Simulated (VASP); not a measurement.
# GaN (F-43m) in VASP: further runs

The runs below take GaN through single point, with PBE, PBEsol, r2SCAN.

All numbers are computed with VASP 6.6.1; they aren't measurements. Logs are shortened: lines on timing, memory, paths and dates and some standing lists are left out, and cuts for length are marked.

**1. The cell of the first run**

It takes space group F-43m (No. 216, cubic). The conventional cell has a = 4.498 Å, b = 4.498 Å, c = 4.498 Å, α = 90.00°, β = 90.00°, γ = 90.00°. Within 2.6 Å of Ga (site symmetry -43m) lie 4 N at 1.95 Å. N (site symmetry -43m) has 4 Ga at 1.95 Å within 2.6 Å.

**2. Single point, PBE**

Contents of INCAR:

```
SYSTEM = GaN
  PREC = Accurate
  ENCUT = 600
  EDIFF = 1E-6
  ISMEAR = 0
  SIGMA = 0.01
  LREAL = .False.
  LASPH = .True.
  NELM = 120
  ALGO = Normal
  ISIF = 2
  LWAVE = .False.
  LCHARG = .False.
  GGA = PE
  NBANDS = 16
  GGA_COMPAT = .False.
```

Contents of KPOINTS:

```
Automatic mesh
0
Gamma
  4 4 4
  0 0 0
```

Contents of POSCAR:

```
GaN
1.0
    0.0000000000      2.2489525415      2.2489525415
    2.2489525415      0.0000000000      2.2489525415
    2.2489525415      2.2489525415      0.0000000000
Ga N
1 1
Direct
    0.0000000000      0.0000000000      0.0000000000
    0.2500000000      0.2500000000      0.2500000000
```

Potentials or basis: VASP PAW PBE potentials, release 64 (Ga_d, N).

Run with:

```bash
$ cat potpaw_PBE.64/Ga_d/POTCAR potpaw_PBE.64/N/POTCAR > POTCAR
$ mpirun -np 1 vasp_std > vasp.out
```

OUTCAR:

```text
SYSTEM = GaN
   PREC = Accurate
   ENCUT = 600
   EDIFF = 1E-6
   ISMEAR = 0
   LREAL = .False.
   LASPH = .True.
   NELM = 120
   ISIF = 2
   GGA = PE

 ion  position               nearest neighbor table
   1  0.000  0.000  0.000-   2 1.95   2 1.95   2 1.95   2 1.95
   2  0.250  0.250  0.250-   1 1.95   1 1.95   1 1.95   1 1.95

  LATTYP: Found a face centered cubic cell.
 ALAT       =     4.4979050830

  Lattice vectors:

 A1 = (   0.0000000000,   2.2489525415,   2.2489525415)
 A2 = (   2.2489525415,   0.0000000000,   2.2489525415)
 A3 = (   2.2489525415,   2.2489525415,   0.0000000000)

Analysis of symmetry for initial positions (statically):
=====================================================================
 Subroutine PRICEL returns:
 Original cell was already a primitive cell.

 Routine SETGRP: Setting up the symmetry group for a
 face centered cubic supercell.

 Subroutine GETGRP returns: Found 24 space group operations
 (whereof 24 operations were pure point group operations)
 out of a pool of 48 trial point group operations.

The static configuration has the point symmetry T_d .

Analysis of symmetry for dynamics (positions and initial velocities):
=====================================================================
 Subroutine PRICEL returns:
 Original cell was already a primitive cell.

 Routine SETGRP: Setting up the symmetry group for a
 face centered cubic supercell.

 Subroutine GETGRP returns: Found 24 space group operations
 (whereof 24 operations were pure point group operations)
 out of a pool of 48 trial point group operations.

The dynamic configuration has the point symmetry T_d .

 Subroutine INISYM returns: Found 24 space group operations
 (whereof 24 operations are pure point group operations),
 and found     1 'primitive' translations

----------------------------------------------------------------------------------------

                                     Primitive cell

  volume of cell :      22.7494

  direct lattice vectors                    reciprocal lattice vectors
     0.000000000  2.248952542  2.248952542    -0.222325723  0.222325723  0.222325723
     2.248952542  0.000000000  2.248952542     0.222325723 -0.222325723  0.222325723
     2.248952542  2.248952542  0.000000000     0.222325723  0.222325723 -0.222325723

  length of vectors
     3.180499185  3.180499185  3.180499185     0.385079448  0.385079448  0.385079448

  position of ions in fractional coordinates (direct lattice)
     0.000000000  0.000000000  0.000000000
     0.250000000  0.250000000  0.250000000

  ion indices of the primitive-cell ions
   primitive index   ion index
                 1           1
                 2           2

----------------------------------------------------------------------------------------

 KPOINTS: Automatic mesh

Automatic generation of k-mesh.
 Grid dimensions read from file:
 generate k-points for:    4    4    4

 Generating k-lattice:

  Cartesian coordinates                     Fractional coordinates (reciprocal lattice)
    -0.055581431  0.055581431  0.055581431     0.250000000  0.000000000  0.000000000
     0.055581431 -0.055581431  0.055581431     0.000000000  0.250000000  0.000000000
     0.055581431  0.055581431 -0.055581431     0.000000000  0.000000000  0.250000000

  Length of vectors
     0.096269862  0.096269862  0.096269862

  Shift w.r.t. Gamma in fractional coordinates (k-lattice)
     0.000000000  0.000000000  0.000000000

 Subroutine IBZKPT returns following result:
 ===========================================

 Found      8 irreducible k-points:

 Following reciprocal coordinates:
            Coordinates               Weight
  0.000000  0.000000  0.000000      1.000000
  0.250000  0.000000  0.000000      8.000000
  0.500000  0.000000  0.000000      4.000000
  0.250000  0.250000  0.000000      6.000000
  0.500000  0.250000  0.000000     24.000000
 -0.250000  0.250000  0.000000     12.000000
  0.500000  0.500000  0.000000      3.000000
 -0.250000  0.500000  0.250000      6.000000
   k-points           NKPTS =      8   k-points in BZ     NKDIM =      8   number of bands    NBANDS=     16
   number of dos      NEDOS =    301   number of ions     NIONS =      2
   total plane-waves  NPLWV =  21952
   dimension x,y,z NGX =    28 NGY =   28 NGZ =   28
   dimension x,y,z NGXF=    56 NGYF=   56 NGZF=   56
   ions per type =               1   1
   NGX,Y,Z   is equivalent  to a cutoff of  14.64, 14.64, 14.64 a.u.
   NGXF,Y,Z  is equivalent  to a cutoff of  29.27, 29.27, 29.27 a.u.
 SYSTEM =  GaN
   PREC   = accura    normal or accurate (medium, high low for compatibility)
   ISTART =      0    job   : 0-new  1-cont  2-samecut
   ICHARG =      2    charge: 1-file 2-atom 10-const
   ISPIN  =      1    spin polarized calculation?
   LNONCOLLINEAR =      F non collinear calculations
   LSORBIT =      F    spin-orbit coupling
   LASPH  =      T    aspherical Exc in radial PAW
   ENCUT  =  600.0 eV  44.10 Ry    6.64 a.u.   6.35  6.35  6.35*2*pi/ulx,y,z
   NELM   =    120;   NELMIN=  2; NELMDL= -5     # of ELM steps
   EDIFF  = 0.1E-05   stopping-criterion for ELM
   LREAL  =      F    real-space projection
   EDIFFG = 0.1E-04   stopping-criterion for IOM
   NSW    =      0    number of steps for IOM
   IBRION =     -1    ionic relax: 0-MD 1-quasi-New 2-CG
   NFREE  =      0    steps in history (QN), initial steepest desc. (CG)
   ISIF   =      2    stress and relaxation
   ISYM   =      2    0-nonsym 1-usesym 2-fastsym
   POTIM  = 0.5000    time-step for ionic-motion
   TEBEG  =    0.0;   TEEND  =   0.0 temperature during run
   PSTRESS=    0.0 pullay stress
   NELECT =      18.0000    total number of electrons
   NUPDOWN=      -1.0000    fix difference up-down
   EMIN   =  10.00;   EMAX   =-10.00  energy-range for DOS
   EFERMI =   0.00;   METHOD = LEGACY
   ISMEAR =     0;   SIGMA  =   0.01  broadening in eV -4-tet -1-fermi 0-gaus
   EFERMI_NEDOS =   21; number of points for ismear=-14 and -15
   IALGO  =     38    algorithm
   IMIX   =      4    mixing-type and parameters
     AMIX     =   0.40;   BMIX     =  1.00
     AMIX_MAG =   1.60;   BMIX_MAG =  1.00
  volume/ion in A,a.u.               =      11.37        76.76
  Fermi-wavevector in a.u.,A,eV,Ry     =   1.514173  2.861371 31.194330  2.292719
  Thomas-Fermi vector in A             =   2.623866
   LORBIT       =      0    0 simple, 1 ext, 2 COOP (PROOUT), +10 PAW based schemes
   GGA     = PE    functional components
   LHFCALC =     F    Hartree Fock is set to
   AEXX    =    0.0000 exact exchange contribution
   IVDW    =     0    specifies the selected vdW correction
   LEPSILON=     F    determine dielectric tensor
   LRPA    =     F    only Hartree local field effects (RPA)
 non-spin polarized calculation
 Gauss-broadening in eV      SIGMA  =   0.01
  energy-cutoff  :      600.00
  volume of cell :       22.75
 maximum number of plane-waves:       769
 NGX is ok and might be reduce to    28
   NGX = 13   NGY = 13   NGZ = 13

 number of electron      18.0000005 magnetization

 Free energy of the ion-electron system (eV)
  ---------------------------------------------------
  ext. energy  EPLUGINS =         0.00000000
  ---------------------------------------------------
  free energy    TOTEN  =       -12.07629103 eV

  energy without entropy =      -12.07629103  energy(sigma->0) =      -12.07629103

 E-fermi :   5.4653     XC(G=0): -11.6887

 val. band max:        5.3950144325   @ k =   0.0000   0.0000   0.0000
 cond. band min:       7.1388314469   @ k =   0.0000   0.0000   0.0000
 fundamental gap:      1.7438170144
 Fermi energy:         5.4652605125

 k-point     1 :       0.0000    0.0000    0.0000
  band No.  band energies     occupation
      1     -10.6044      2.00000
      2      -8.0998      2.00000
      3      -8.0998      2.00000
      4      -8.0998      2.00000
      5      -7.7758      2.00000
      6      -7.7758      2.00000
[... 8 lines left out ...]
     15      24.2553      0.00000
     16      24.2553      0.00000

 k-point     2 :       0.2500    0.0000    0.0000
  band No.  band energies     occupation
      1     -10.0535      2.00000
      2      -8.0380      2.00000
      3      -8.0380      2.00000
      4      -7.7709      2.00000
      5      -7.7709      2.00000
      6      -7.7335      2.00000
[... 8 lines left out ...]
     15      22.2697      0.00000
     16      22.2697      0.00000

 k-point     3 :       0.5000    0.0000    0.0000
  band No.  band energies     occupation
      1      -9.6837      2.00000
      2      -8.0111      2.00000
      3      -8.0111      2.00000
      4      -7.7277      2.00000
      5      -7.7277      2.00000
      6      -6.5143      2.00000
[... 8 lines left out ...]
     15      25.0993      0.00000
     16      25.0993      0.00000

 k-point     4 :       0.2500    0.2500    0.0000
  band No.  band energies     occupation
      1      -9.8956      2.00000
      2      -7.9555      2.00000
      3      -7.9555      2.00000
      4      -7.9348      2.00000
      5      -7.7367      2.00000
      6      -7.5930      2.00000
[... 8 lines left out ...]
     15      26.8100      0.00000
     16      27.7320      0.00000

 k-point     5 :       0.5000    0.2500    0.0000
  band No.  band energies     occupation
      1      -9.5788      2.00000
      2      -7.9831      2.00000
      3      -7.8970      2.00000
      4      -7.8446      2.00000
      5      -7.7210      2.00000
      6      -6.3516      2.00000
[... 8 lines left out ...]
     15      26.6394      0.00000
     16      27.0908      0.00000

 k-point     6 :      -0.2500    0.2500    0.0000
  band No.  band energies     occupation
      1      -9.6638      2.00000
      2      -8.0001      2.00000
      3      -7.9490      2.00000
      4      -7.7903      2.00000
      5      -7.7860      2.00000
      6      -6.7719      2.00000
[... 8 lines left out ...]
     15      22.7823      0.00000
     16      26.9847      0.00000

 k-point     7 :       0.5000    0.5000    0.0000
  band No.  band energies     occupation
      1      -9.5108      2.00000
      2      -8.0156      2.00000
      3      -7.7913      2.00000
      4      -7.7913      2.00000
      5      -7.6977      2.00000
      6      -6.0852      2.00000
[... 8 lines left out ...]
     15      27.2404      0.00000
     16      30.0268      0.00000

 k-point     8 :      -0.2500    0.5000    0.2500
  band No.  band energies     occupation
      1      -9.5083      2.00000
      2      -7.9504      2.00000
      3      -7.9234      2.00000
      4      -7.7667      2.00000
      5      -7.7651      2.00000
      6      -5.7922      2.00000
[... 8 lines left out ...]
     15      24.7754      0.00000
     16      29.1301      0.00000

------------------------ aborting loop because EDIFF is reached ----------------------------------------

  FORCE on cell =-STRESS in cart. coord.  units (eV):
  Direction    XX          YY          ZZ          XY          YZ          ZX
  --------------------------------------------------------------------------------------
  -------------------------------------------------------------------------------------
  Total        0.8604460      0.8604460      0.8604460     -0.0000000     -0.0000000     -0.0000000
  in kB       60.5987038     60.5987038     60.5987038     -0.0000000     -0.0000000     -0.0000000
  external PRESSURE =      60.5987038 kB  Pullay stress =       0.0000000 kB

 VOLUME and BASIS-vectors are now :
 -----------------------------------------------------------------------------
  energy-cutoff  :      600.00
  volume of cell :       22.75
      direct lattice vectors                 reciprocal lattice vectors
     0.000000000  2.248952542  2.248952542    -0.222325723  0.222325723  0.222325723
     2.248952542  0.000000000  2.248952542     0.222325723 -0.222325723  0.222325723
     2.248952542  2.248952542  0.000000000     0.222325723  0.222325723 -0.222325723

 POSITION                                       TOTAL-FORCE (eV/Angst)
 -----------------------------------------------------------------------------------
      0.00000      0.00000      0.00000         0.000000     -0.000000      0.000000
      1.12448      1.12448      1.12448        -0.000000      0.000000     -0.000000
 -----------------------------------------------------------------------------------
    total drift:                                0.000000      0.000000      0.000000

  FREE ENERGIE OF THE ION-ELECTRON SYSTEM (eV)
  ---------------------------------------------------
  free  energy   TOTEN  =       -12.0762910347 eV

  energy  without entropy=      -12.0762910347  energy(sigma->0) =      -12.07629103
```

Run time: 4.6 s. Hardware: 1 thread of Intel Xeon Platinum 8488C (Sapphire Rapids), shared host; peak memory 0.15 GiB.

Results:

```yaml
Free_energy: -12.0763 eV
Pressure: 6.1 GPa
Band_gap_on_the_k_mesh: 1.74 eV, direct
```

Levels at points of the mesh, in eV from the valence-band top:
```
           k point  band 5  band 6  band 7  band 8  band 9  band 10  band 11  band 12  band 13  band 14
(0.00, 0.00, 0.00)  -13.17  -13.17    0.00    0.00    0.00     1.74    10.30    10.30    10.30    17.65
(0.50, 0.00, 0.00)  -13.12  -11.91   -7.10   -0.98   -0.98     4.65     8.75    10.36    10.36    15.65
(0.50, 0.50, 0.00)  -13.09  -11.48   -6.17   -2.73   -2.73     3.32     6.67    11.74    14.01    14.01
```

Caveat: the k points lie up to 0.60 Å⁻¹ apart.

**3. Single point, PBEsol**

Contents of INCAR:

```
SYSTEM = GaN
ALGO = Normal
EDIFF = 1E-6
ENCUT = 600
GGA = PS
GGA_COMPAT = .False.
ISIF = 2
ISMEAR = 0
LASPH = .True.
LCHARG = .True.
LELF = .True.
LREAL = .False.
LVHAR = .True.
LWAVE = .False.
NBANDS = 16
NELM = 120
PREC = Accurate
SIGMA = 0.01
```

Contents of KPOINTS:

```
k-points
0
Gamma
  4 4 4
  0 0 0
```

POSCAR is that of step 2.

Potentials or basis: VASP PAW PBE potentials, release 64 (Ga_d, N).

Run with:

```bash
$ cat potpaw_PBE.64/Ga_d/POTCAR potpaw_PBE.64/N/POTCAR > POTCAR
$ mpirun -np 1 vasp_std > vasp.out
```

It took 5.1 s on 1 thread of Intel Xeon Platinum 8488C (Sapphire Rapids), shared host; peak memory 0.14 GiB.

It converged, with:

| Property | Result |
| --- | --- |
| Free energy | -13.0580 eV |
| Pressure | -0.4 GPa |
| Band gap on the k mesh | 1.70 eV, direct |

Levels at points of the mesh, in eV from the valence-band top:
```csv
k point,band 6,band 7,band 8,band 9,band 10,band 11,band 12,band 13
"(0.00, 0.00, 0.00)",-13.13,0.00,0.00,0.00,1.70,10.20,10.20,10.20
"(0.50, 0.00, 0.00)",-11.86,-7.18,-0.99,-0.99,4.57,8.65,10.25,10.25
"(0.50, 0.50, 0.00)",-11.43,-6.23,-2.77,-2.77,3.18,6.56,11.61,13.92
```

Caveat: the k points lie up to 0.60 Å⁻¹ apart; the PAW data sets were made with another functional, which shifts forces and pressure a little.

**4. Single point, r2SCAN**

POSCAR is that of step 3.

Contents of INCAR.step1:

```
PREC     = Accurate       # precision mode
ENCUT    = 660            # plane-wave cutoff, eV
ISMEAR   = 0              # smearing method
SIGMA    = 0.01           # smearing width, eV
LREAL    = False          # projectors in reciprocal space
LASPH    = True           # aspherical terms in the spheres
NELM     = 120            # most SCF steps
NBANDS   = 16             # bands
GGA      = PE             # functional
ALGO     = Normal         # electronic algorithm
EDIFF    = 1E-5           # SCF threshold, eV
LWAVE    = True           # write WAVECAR
LCHARG   = False          # write CHGCAR
GGA_COMPAT= False
```

Contents of INCAR.step2:

```
PREC     = Accurate       # precision mode
ENCUT    = 660            # plane-wave cutoff, eV
EDIFF    = 1E-6           # SCF threshold, eV
ISMEAR   = 0              # smearing method
SIGMA    = 0.01           # smearing width, eV
LREAL    = False          # projectors in reciprocal space
LASPH    = True           # aspherical terms in the spheres
NELM     = 120            # most SCF steps
ALGO     = Normal         # electronic algorithm
ISIF     = 2              # what is computed and relaxed
LWAVE    = False          # write WAVECAR
LCHARG   = False          # write CHGCAR
METAGGA  = R2SCAN         # meta-GGA
LMIXTAU  = True         
NBANDS   = 16             # bands
ISTART   = 1            
GGA_COMPAT= False
```

Contents of KPOINTS:

```
Automatic mesh
0
Gamma
  4 4 4
```

Run with:

```bash
$ cat potpaw_PBE.64/Ga_d/POTCAR potpaw_PBE.64/N/POTCAR > POTCAR
$ cp INCAR.step1 INCAR
$ mpirun -np 1 vasp_std > vasp.out
$ cp INCAR.step2 INCAR
$ mpirun -np 1 vasp_std > vasp.out
```

Run time: 20 s. Hardware: 1 thread of Intel Xeon Platinum 8488C (Sapphire Rapids), shared host; peak memory 0.16 GiB.

Results (log left out):

```yaml
Free_energy: -21.8385 eV
Pressure: 1.1 GPa
Band_gap_on_the_k_mesh: 2.14 eV, direct
```

Levels at points of the mesh, in eV from the valence-band top:
```
           k point  band 6  band 7  band 8  band 9  band 10  band 11  band 12  band 13
(0.00, 0.00, 0.00)  -13.52    0.00    0.00    0.00     2.14    11.01    11.01    11.01
(0.50, 0.00, 0.00)  -12.38   -7.22   -1.01   -1.01     5.18     9.46    10.99    10.99
(0.50, 0.50, 0.00)  -12.00   -6.26   -2.81   -2.81     3.73     7.25    12.61    14.99
```

Caveat: the k points lie up to 0.60 Å⁻¹ apart; the PAW data sets were made with another functional, which shifts forces and pressure a little. r2SCAN opens gaps a little over a GGA but as a rule still falls short of measured ones.

**5. Single point, r2SCAN**

POSCAR is that of step 4.

Contents of INCAR.step1:

```
  ALGO = Normal
  EDIFF = 1E-5
  ENCUT = 660
  GGA = PE
  GGA_COMPAT = F
  ISMEAR = 0
  LASPH = T
  LCHARG = F
  LREAL = F
  LWAVE = T
  NBANDS = 16
  NELM = 120
  PREC = Accurate
  SIGMA = 0.01
```

Contents of INCAR.step2:

```
  ALGO = Normal
  EDIFF = 1E-6
  ENCUT = 660
  GGA_COMPAT = F
  ISIF = 2
  ISMEAR = 0
  ISTART = 1
  LASPH = T
  LCHARG = F
  LMIXTAU = T
  LREAL = F
  LWAVE = F
  METAGGA = R2SCAN
  NBANDS = 16
  NELM = 120
  PREC = Accurate
  SIGMA = 0.01
```

Contents of KPOINTS:

```
k-points
0
Gamma
  6 6 6
```

Run with:

```bash
$ cat potpaw_PBE.64/Ga_d/POTCAR potpaw_PBE.64/N/POTCAR > POTCAR
$ cp INCAR.step1 INCAR
$ mpirun -np 1 vasp_std > vasp.out
$ cp INCAR.step2 INCAR
$ mpirun -np 1 vasp_std > vasp.out
```

Run time: 30 s. Hardware: 1 thread of Intel Xeon Platinum 8488C (Sapphire Rapids), shared host; peak memory 0.16 GiB.

The run converged. Its results:

```yaml
Free_energy: -21.8936 eV
Pressure: 1.1 GPa
Band_gap_on_the_k_mesh: 2.16 eV, direct
```

Levels at points of the mesh, in eV from the valence-band top:
```csv
k point,band 6,band 7,band 8,band 9,band 10,band 11,band 12,band 13
"(0.00, 0.00, 0.00)",-13.48,0.00,0.00,0.00,2.16,11.04,11.04,11.04
"(0.50, 0.00, 0.00)",-12.35,-7.20,-1.01,-1.01,5.20,9.47,11.03,11.03
"(0.50, 0.50, 0.00)",-11.97,-6.24,-2.81,-2.81,3.77,7.28,12.62,15.01
```

Caveat: the PAW data sets were made with another functional, which shifts forces and pressure a little.

(Part 1 of 2 ends here.)
